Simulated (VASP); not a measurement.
A run of VASP 6.6.1 is set up as follows.

INCAR

```
SYSTEM = LiGeN
ALGO = Normal
EDIFF = 1E-6
ENCUT = 750
GGA = PE
GGA_COMPAT = .False.
ISIF = 2
ISMEAR = 0
LASPH = .True.
LCHARG = .True.
LELF = .True.
LREAL = .False.
LVHAR = .True.
LWAVE = .False.
NBANDS = 18
NELM = 120
PREC = Accurate
SIGMA = 0.15
```

File KPOINTS:

```
k-points
0
Gamma
  4 4 4
  0 0 0
```

Contents of POSCAR:

```
LiGeN
1.0
    3.5264179449     -0.0000000026      0.0000000000
   -1.7632089702      3.0539675260      0.0000000000
    0.0000000000      0.0000000000      3.7540024688
Li Ge N
1 1 1
Direct
    0.0000000000      0.0000000000      0.0000000000
    0.6666666667      0.3333333333      0.5000000000
    0.3333333333      0.6666666667      0.5000000000
```

Potentials or basis: VASP PAW PBE potentials, release 64 (Li_sv, Ge_d, N).

The run is started by

```console
$ cat potpaw_PBE.64/Li_sv/POTCAR potpaw_PBE.64/Ge_d/POTCAR potpaw_PBE.64/N/POTCAR > POTCAR
$ mpirun -np 1 vasp_std > vasp.out
```

Problem. Estimate the band gap on the k mesh.

Solution. Zero (bands 11 and 12 overlap by 0.97 eV).

Problem. Predict the pressure.

Solution. 0.2 GPa.

Stress tensor (GPa, compression positive):
```
-0.01  0.00  0.00
 0.00 -0.01  0.00
 0.00  0.00  0.51
```

Caveat: the k points lie up to 0.51 Å⁻¹ apart, too coarse for converged energies and pressures of a metal.

Run time: the PBE single point behind this (3 atoms in its input) took 14 s of wall time on one MPI rank of Intel Xeon 8481C. The host was shared, so the time is rough.
